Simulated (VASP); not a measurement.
# C in VASP: further runs

Runs on C. Level: r2SCAN+D3(BJ). Tasks: single point.

Everything below comes from runs of VASP 6.6.1. Logs are shortened: lines on timing, memory, paths and dates and some standing lists are left out, and cuts for length are marked.

### Step 1. The cell of the first run

The cell holds a slab with vacuum, 4 atoms: a = 2.393 Å, b = 2.393 Å, c = 23.515 Å, α = 90.00°, β = 90.00°, γ = 120.00°.

### Step 2. Single point, r2SCAN+D3(BJ)

Contents of POSCAR:

```
C
1.0
    2.3932198082      0.0000000000      0.0000000000
   -1.1966099041      2.0725883269      0.0000000000
    0.0000000000      0.0000000000     23.5148655263
C
4
Direct
    0.0000000000      0.0000000000      0.5704690000
    0.0000000000      0.0000000000      0.4295310000
    0.3333333333      0.6666666667      0.4295250000
    0.6666666667      0.3333333333      0.5704750000
```

Contents of INCAR.step1:

```
PREC = Accurate
ENCUT = 660
ISMEAR = -1
SIGMA = 0.1
LREAL = F
LASPH = T
NELM = 120
NBANDS = 16
GGA = PE
ALGO = Normal
EDIFF = 1E-5
LWAVE = T
LCHARG = F
GGA_COMPAT = F
```

Contents of INCAR.step2:

```
PREC = Accurate
ENCUT = 660
EDIFF = 1E-6
ISMEAR = -1
SIGMA = 0.1
LREAL = F
LASPH = T
NELM = 120
ALGO = Normal
ISIF = 2
LWAVE = F
LCHARG = F
METAGGA = R2SCAN
LMIXTAU = T
IVDW = 12
VDW_S6 = 1.0
VDW_S8 = 0.78981345
VDW_A1 = 0.49484001
VDW_A2 = 5.73083694
NBANDS = 16
ISTART = 1
GGA_COMPAT = F
```

Contents of KPOINTS:

```
regular mesh
0
Gamma
  11 11 1
```

Potentials or basis: VASP PAW PBE potentials, release 64 (C).

On the command line:

```console
$ cat potpaw_PBE.64/C/POTCAR > POTCAR
$ cp INCAR.step1 INCAR
$ mpirun -np 1 vasp_std > vasp.out
$ cp INCAR.step2 INCAR
$ mpirun -np 1 vasp_std > vasp.out
```

OUTCAR:

```text
PREC = Accurate
   ENCUT = 660
   EDIFF = 1E-6
   ISMEAR = -1
   LREAL = F
   LASPH = T
   NELM = 120
   ISIF = 2
   METAGGA = R2SCAN
   IVDW = 12
   ISTART = 1
 IVDW          = 12

 ion  position               nearest neighbor table
   1  0.000  0.000  0.570-   4 1.38   4 1.38   4 1.38
   2  0.000  0.000  0.430-   3 1.38   3 1.38   3 1.38
   3  0.333  0.667  0.430-   2 1.38   2 1.38   2 1.38
   4  0.667  0.333  0.570-   1 1.38   1 1.38   1 1.38

  LATTYP: Found a hexagonal cell.
 ALAT       =     2.3932198082
 C/A-ratio  =     9.8256187943

  Lattice vectors:

 A1 = (   2.3932198082,   0.0000000000,   0.0000000000)
 A2 = (  -1.1966099041,   2.0725883269,   0.0000000000)
 A3 = (   0.0000000000,   0.0000000000,  23.5148655263)

Analysis of symmetry for initial positions (statically):
=====================================================================
 Subroutine PRICEL returns:
 Original cell was already a primitive cell.

 Routine SETGRP: Setting up the symmetry group for a
 hexagonal supercell.

 Subroutine GETGRP returns: Found 12 space group operations
 (whereof 12 operations were pure point group operations)
 out of a pool of 24 trial point group operations.

The static configuration has the point symmetry D_3d.

Analysis of symmetry for dynamics (positions and initial velocities):
=====================================================================
 Subroutine PRICEL returns:
 Original cell was already a primitive cell.

 Routine SETGRP: Setting up the symmetry group for a
 hexagonal supercell.

 Subroutine GETGRP returns: Found 12 space group operations
 (whereof 12 operations were pure point group operations)
 out of a pool of 24 trial point group operations.

The dynamic configuration has the point symmetry D_3d.

 Subroutine INISYM returns: Found 12 space group operations
 (whereof 12 operations are pure point group operations),
 and found     1 'primitive' translations

----------------------------------------------------------------------------------------

                                     Primitive cell

  volume of cell :     116.6375

  direct lattice vectors                    reciprocal lattice vectors
     2.393219808  0.000000000  0.000000000     0.417847118  0.241244242  0.000000000
    -1.196609904  2.072588327  0.000000000     0.000000000  0.482488484  0.000000000
     0.000000000  0.000000000 23.514865526     0.000000000  0.000000000  0.042526290

  length of vectors
     2.393219808  2.393219095 23.514865526     0.482488340  0.482488484  0.042526290

  position of ions in fractional coordinates (direct lattice)
     0.000000000  0.000000000  0.570469000
     0.000000000  0.000000000  0.429531000
     0.333333333  0.666666667  0.429525000
     0.666666667  0.333333333  0.570475000

  ion indices of the primitive-cell ions
   primitive index   ion index
                 1           1
                 2           2
                 3           3
                 4           4

----------------------------------------------------------------------------------------

 KPOINTS: regular mesh

Automatic generation of k-mesh.
 Grid dimensions read from file:
 generate k-points for:   11   11    1

 Generating k-lattice:

  Cartesian coordinates                     Fractional coordinates (reciprocal lattice)
     0.037986102  0.021931295  0.000000000     0.090909091 -0.000000000  0.000000000
     0.000000000  0.043862589  0.000000000     0.000000000  0.090909091  0.000000000
     0.000000000  0.000000000  0.042526290     0.000000000  0.000000000  1.000000000

  Length of vectors
     0.043862576  0.043862589  0.042526290

  Shift w.r.t. Gamma in fractional coordinates (k-lattice)
     0.000000000  0.000000000  0.000000000

 Subroutine IBZKPT returns following result:
 ===========================================

 Found     16 irreducible k-points:

 Following reciprocal coordinates:
            Coordinates               Weight
  0.000000  0.000000  0.000000      1.000000
  0.090909 -0.000000  0.000000      6.000000
  0.181818 -0.000000  0.000000      6.000000
  0.272727 -0.000000  0.000000      6.000000
  0.363636 -0.000000  0.000000      6.000000
  0.454545 -0.000000  0.000000      6.000000
[... 8 lines left out ...]
  0.272727  0.272727  0.000000      6.000000
  0.363636  0.272727  0.000000      6.000000
   k-points           NKPTS =     16   k-points in BZ     NKDIM =     16   number of bands    NBANDS=     16
   number of dos      NEDOS =    301   number of ions     NIONS =      4
   total plane-waves  NPLWV =  80000
   dimension x,y,z NGX =    20 NGY =   20 NGZ =  200
   dimension x,y,z NGXF=    40 NGYF=   40 NGZF=  400
   ions per type =               4
   NGX,Y,Z   is equivalent  to a cutoff of  13.89, 13.89, 14.14 a.u.
   NGXF,Y,Z  is equivalent  to a cutoff of  27.79, 27.79, 28.28 a.u.
 SYSTEM =  unknown system
   PREC   = accura    normal or accurate (medium, high low for compatibility)
   ISTART =      1    job   : 0-new  1-cont  2-samecut
   ICHARG =      0    charge: 1-file 2-atom 10-const
   ISPIN  =      1    spin polarized calculation?
   LNONCOLLINEAR =      F non collinear calculations
   LSORBIT =      F    spin-orbit coupling
   LASPH  =      T    aspherical Exc in radial PAW
   ENCUT  =  660.0 eV  48.51 Ry    6.96 a.u.   5.01  5.01 49.26*2*pi/ulx,y,z
   NELM   =    120;   NELMIN=  2; NELMDL=  0     # of ELM steps
   EDIFF  = 0.1E-05   stopping-criterion for ELM
   LREAL  =      F    real-space projection
   EDIFFG = 0.1E-04   stopping-criterion for IOM
   NSW    =      0    number of steps for IOM
   IBRION =     -1    ionic relax: 0-MD 1-quasi-New 2-CG
   NFREE  =      0    steps in history (QN), initial steepest desc. (CG)
   ISIF   =      2    stress and relaxation
   ISYM   =      2    0-nonsym 1-usesym 2-fastsym
   POTIM  = 0.5000    time-step for ionic-motion
   TEBEG  =    0.0;   TEEND  =   0.0 temperature during run
   PSTRESS=    0.0 pullay stress
   NELECT =      16.0000    total number of electrons
   NUPDOWN=      -1.0000    fix difference up-down
   EMIN   =  10.00;   EMAX   =-10.00  energy-range for DOS
   EFERMI =   0.00;   METHOD = LEGACY
   ISMEAR =    -1;   SIGMA  =   0.10  broadening in eV -4-tet -1-fermi 0-gaus
   EFERMI_NEDOS =   21; number of points for ismear=-14 and -15
   IALGO  =     38    algorithm
   IMIX   =      4    mixing-type and parameters
     AMIX     =   0.40;   BMIX     =  1.00
     AMIX_MAG =   1.60;   BMIX_MAG =  1.00
  volume/ion in A,a.u.               =      29.16       196.78
  Fermi-wavevector in a.u.,A,eV,Ry     =   0.844310  1.595515  9.699049  0.712860
  Thomas-Fermi vector in A             =   1.959318
   LORBIT       =      0    0 simple, 1 ext, 2 COOP (PROOUT), +10 PAW based schemes
   METAGGA = R2SCAN    functional components
   LHFCALC =     F    Hartree Fock is set to
   AEXX    =    0.0000 exact exchange contribution
   IVDW    =    12    specifies the selected vdW correction
   LEPSILON=     F    determine dielectric tensor
   LRPA    =     F    only Hartree local field effects (RPA)
 non-spin polarized calculation
  energy-cutoff  :      660.00
  volume of cell :      116.64
 maximum number of plane-waves:      4543
 NGX is ok and might be reduce to    20

 number of electron      16.0000000 magnetization

 Free energy of the ion-electron system (eV)
  ---------------------------------------------------
  ext. energy  EPLUGINS =         0.00000000
  ---------------------------------------------------
  free energy    TOTEN  =       -39.53725202 eV

  energy without entropy =      -39.53715587  energy(sigma->0) =      -39.53720394

 E-fermi :  -1.3961     XC(G=0):  -3.4682

 val. band max:       -2.1490501681   @ k =   0.3636   0.2727   0.0000
 cond. band min:      -0.6250717761   @ k =   0.3636   0.2727   0.0000
 fundamental gap:      1.5239783920
 Fermi energy:        -1.3961356676

 k-point     1 :       0.0000    0.0000    0.0000
  band No.  band energies     occupation
      1     -23.0111      2.00000
      2     -22.8538      2.00000
      3     -10.6149      2.00000
      4      -9.5845      2.00000
      5      -4.6061      2.00000
      6      -4.6061      2.00000
[... 8 lines left out ...]
     15       5.6620      0.00000
     16       7.6434      0.00000

 k-point     2 :       0.0909   -0.0000    0.0000
  band No.  band energies     occupation
      1     -22.7930      2.00000
      2     -22.6377      2.00000
      3     -10.3484      2.00000
      4      -9.3248      2.00000
      5      -5.4678      2.00000
      6      -5.4490      2.00000
[... 8 lines left out ...]
     15       5.9293      0.00000
     16       7.8851      0.00000

 k-point     3 :       0.1818   -0.0000    0.0000
  band No.  band energies     occupation
      1     -22.1416      2.00000
      2     -21.9918      2.00000
      3      -9.5562      2.00000
      4      -8.5545      2.00000
      5      -7.5775      2.00000
      6      -7.5407      2.00000
[... 8 lines left out ...]
     15       6.7376      0.00000
     16       7.9040      0.00000

 k-point     4 :       0.2727   -0.0000    0.0000
  band No.  band energies     occupation
      1     -21.0657      2.00000
      2     -20.9251      2.00000
      3     -10.1976      2.00000
      4     -10.1407      2.00000
      5      -8.2649      2.00000
      6      -7.3074      2.00000
[... 8 lines left out ...]
     15       6.6556      0.00000
     16       7.5984      0.00000
[... 172 lines left out ...]
 k-point    14 :       0.3636    0.1818    0.0000
  band No.  band energies     occupation
      1     -17.1845      2.00000
      2     -17.0818      2.00000
      3     -14.8149      2.00000
      4     -14.7344      2.00000
      5     -10.7731      2.00000
      6     -10.7217      2.00000
[... 8 lines left out ...]
     15      10.9005      0.00000
     16      11.1005      0.00000

 k-point    15 :       0.2727    0.2727    0.0000
  band No.  band energies     occupation
      1     -17.3640      2.00000
      2     -17.2565      2.00000
      3     -13.6240      2.00000
      4     -13.5813      2.00000
      5     -12.0547      2.00000
      6     -12.0241      2.00000
[... 8 lines left out ...]
     15      10.9976      0.00000
     16      11.8583      0.00000

 k-point    16 :       0.3636    0.2727    0.0000
  band No.  band energies     occupation
      1     -15.8129      2.00000
      2     -15.7599      2.00000
      3     -15.0059      2.00000
      4     -14.9908      2.00000
      5     -12.6570      2.00000
      6     -12.6063      2.00000
[... 8 lines left out ...]
     15      12.5783      0.00000
     16      12.9924      0.00000

------------------------ aborting loop because EDIFF is reached ----------------------------------------

 Edisp (eV)   -0.20650

 E8    (eV) :    -0.0461

  FORCE on cell =-STRESS in cart. coord.  units (eV):
  Direction    XX          YY          ZZ          XY          YZ          ZX
  --------------------------------------------------------------------------------------
  -------------------------------------------------------------------------------------
  Total       7.93108     7.93108    -0.04042     0.00000     0.00000     0.00000
  in kB     108.94440   108.94432    -0.55529     0.00000     0.00000     0.00000
  external pressure =       72.44 kB  Pullay stress =        0.00 kB

 VOLUME and BASIS-vectors are now :
 -----------------------------------------------------------------------------
  energy-cutoff  :      660.00
  volume of cell :      116.64
      direct lattice vectors                 reciprocal lattice vectors
     2.393219808  0.000000000  0.000000000     0.417847118  0.241244242  0.000000000
    -1.196609904  2.072588327  0.000000000     0.000000000  0.482488484  0.000000000
     0.000000000  0.000000000 23.514865526     0.000000000  0.000000000  0.042526290

 POSITION                                       TOTAL-FORCE (eV/Angst)
 -----------------------------------------------------------------------------------
      0.00000      0.00000     13.41450         0.000000      0.000000      0.012876
      0.00000      0.00000     10.10036        -0.000000     -0.000000     -0.012876
     -0.00000      1.38173     10.10022        -0.000000      0.000000     -0.011665
      1.19661      0.69086     13.41464         0.000000      0.000000      0.011665
 -----------------------------------------------------------------------------------
    total drift:                               -0.000000      0.000000      0.000000

  FREE ENERGIE OF THE ION-ELECTRON SYSTEM (eV)
  ---------------------------------------------------
  free  energy   TOTEN  =       -39.7437475994 eV

  energy  without entropy=      -39.7436514499  energy(sigma->0) =      -39.74369952
```

It took 4.7 min on 1 thread of Intel Xeon 8481C, shared host; peak memory 0.3 GiB.

What came out:

- Free energy: -39.7437 eV
- Largest force: 0.013 eV/Å
- Dispersion energy per atom: -0.052 eV

Forces in eV/Å, atoms in the order of the input:
```
C    0.000  0.000  0.013
C    0.000  0.000 -0.013
C    0.000  0.000 -0.012
C    0.000  0.000  0.012
```

Caveat: there is no dipole correction, which matters where the two faces differ; the PAW data sets were made with another functional, which shifts forces and pressure a little.

### Step 3. Single point, r2SCAN+D3(BJ)

This run uses another cell than the first one.

Contents of POSCAR:

```
C
1.0
    2.4145889729      0.0000000000      0.0000000000
   -1.2072944864      2.0910945591      0.0000000000
    0.0000000000      0.0000000000     23.7248307926
C
4
Direct
    0.0000000000      0.0000000000      0.5704690000
    0.0000000000      0.0000000000      0.4295310000
    0.3333333333      0.6666666667      0.4295250000
    0.6666666667      0.3333333333      0.5704750000
```

Contents of INCAR.step1:

```
PREC     = Accurate       # precision mode
ENCUT    = 660            # plane-wave cutoff, eV
ISMEAR   = -1             # smearing method
SIGMA    = 0.1            # smearing width, eV
LREAL    = F              # projectors in reciprocal space
LASPH    = T              # aspherical terms in the spheres
NELM     = 120            # most SCF steps
NBANDS   = 16             # bands
GGA      = PE             # functional
ALGO     = Normal         # electronic algorithm
EDIFF    = 1E-5           # SCF threshold, eV
LWAVE    = T              # write WAVECAR
LCHARG   = F              # write CHGCAR
GGA_COMPAT= F
```

Contents of INCAR.step2:

```
PREC     = Accurate       # precision mode
ENCUT    = 660            # plane-wave cutoff, eV
EDIFF    = 1E-6           # SCF threshold, eV
ISMEAR   = -1             # smearing method
SIGMA    = 0.1            # smearing width, eV
LREAL    = F              # projectors in reciprocal space
LASPH    = T              # aspherical terms in the spheres
NELM     = 120            # most SCF steps
ALGO     = Normal         # electronic algorithm
ISIF     = 2              # what is computed and relaxed
LWAVE    = F              # write WAVECAR
LCHARG   = F              # write CHGCAR
METAGGA  = R2SCAN         # meta-GGA
LMIXTAU  = T            
IVDW     = 12             # dispersion correction
VDW_S6   = 1.0          
VDW_S8   = 0.78981345   
VDW_A1   = 0.49484001   
VDW_A2   = 5.73083694   
NBANDS   = 16             # bands
ISTART   = 1            
GGA_COMPAT= F
```

Contents of KPOINTS:

```
Automatic mesh
0
Gamma
  11 11 1
```

Potentials or basis: VASP PAW PBE potentials, release 64 (C).

On the command line:

```console
$ cat potpaw_PBE.64/C/POTCAR > POTCAR
$ cp INCAR.step1 INCAR
$ mpirun -np 1 vasp_std > vasp.out
$ cp INCAR.step2 INCAR
$ mpirun -np 1 vasp_std > vasp.out
```

It took 4.8 min on 1 thread of Intel Xeon 8481C, shared host; peak memory 0.29 GiB.

The run converged. Its results:

| Item | Value |
| --- | --- |
| Free energy | -39.8629 eV |
| Largest force | 0.008 eV/Å |
| Dispersion energy per atom | -0.052 eV |

Forces on the atoms (eV/Å):
```
C    0.000  0.000  0.008
C    0.000  0.000 -0.008
C    0.000  0.000 -0.007
C    0.000  0.000  0.007
```

Caveat: there is no dipole correction, which matters where the two faces differ; the PAW data sets were made with another functional, which shifts forces and pressure a little.
